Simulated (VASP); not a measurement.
Write the native input for VASP 6.6.1 that does the following.

```yaml
Task: single point
Functional: PBE
Potentials_or_basis: VASP PAW PBE potentials, release 64 (O, H, C)
Cutoff: 520 eV
k_mesh: 1 × 1 × 1
Occupations: fermi-dirac, width 0.02 eV
Spin: no spin polarisation
Dipole_correction: no
Further_INCAR_settings: ALGO = Normal; EDIFF = 1e-06; NBANDS = 58
```

The structure of H18CO9 lies in POSCAR:

```
H18CO9
1.0
    6.7017590000      0.0000000000      0.0000000000
    0.0000000000      6.7017590000      0.0000000000
    0.0000000000      0.0000000000      6.7017590000
O H C
9 18 1
Direct
    0.3848392638      0.8729797655      0.7349115359
    0.5026143136      0.3251086767      0.2589320207
    0.5949184386      0.6965633948      0.0543737846
    0.7166924385      0.4379745676      0.7184382488
    0.7617552347      0.0176073177      0.5666273586
    0.9920082175      0.6512916982      0.5463043359
    0.0201588866      0.4674593640      0.1413211069
    0.7958955253      0.0654902690      0.1264891799
    0.2008278722      0.0543887060      1.0361011191
    0.4739949616      0.9351574713      0.6499338457
    0.3388065730      0.7867486730      0.6257163231
    0.3612633638      0.3214827630      0.2279103143
    0.5127161392      0.3705594307      0.3957617694
    0.5846823200      0.5702383509      0.1144028008
    0.4709211417      0.7577264417     -0.0048494731
    0.7189306569      0.2986081714      0.6906246554
    0.6874613068      0.4618936611      0.8508512467
    0.7619641351      0.0652216828      0.4290366156
    0.8623706105     -0.0902151211      0.5415593130
    0.9950671160      0.5502286788      0.4474944563
    0.9312331285      0.5850105920      0.6556935276
    0.1135224349      0.5466176865      0.0604169741
    0.0127727661      0.3152754374      0.1073449523
    0.7560552386     -0.0766067535      0.1162978257
    0.6727785944      0.1487370704      0.1122242683
    0.1235347317      0.1800422844      0.7862413435
    0.0468533709     -0.0900808280      0.8268277030
    0.1391873387      0.0500764053      0.8713831697
```

These files were run (other wordings do the same):

INCAR

```
SYSTEM = H18CO9
PREC = Accurate ; ENCUT = 520
EDIFF = 1E-6 ; ISMEAR = -1
SIGMA = 0.02 ; LREAL = .FALSE.
LASPH = .TRUE. ; NELM = 120
ALGO = Normal ; ISIF = 2
LWAVE = .FALSE. ; LCHARG = .FALSE.
GGA = PE ; NBANDS = 58
GGA_COMPAT = .FALSE.
```

KPOINTS

```
regular mesh
0
G
  1 1 1
  0 0 0
```

Potentials or basis: VASP PAW PBE potentials, release 64 (O, H, C).

Launch:

```console
$ cat potpaw_PBE.64/O/POTCAR potpaw_PBE.64/H/POTCAR potpaw_PBE.64/C/POTCAR > POTCAR
$ mpirun -np 1 vasp_gam > vasp.out
```

It gave:

The pressure is 2.9 GPa and the largest force is 4.879 eV/Å.

Caveat: the k points lie up to 0.94 Å⁻¹ apart, too coarse for converged energies, forces and pressures.

It used 32 s of CPU time on 1 thread of Intel(R) Xeon(R) Processor (Emerald Rapids), on a shared host.
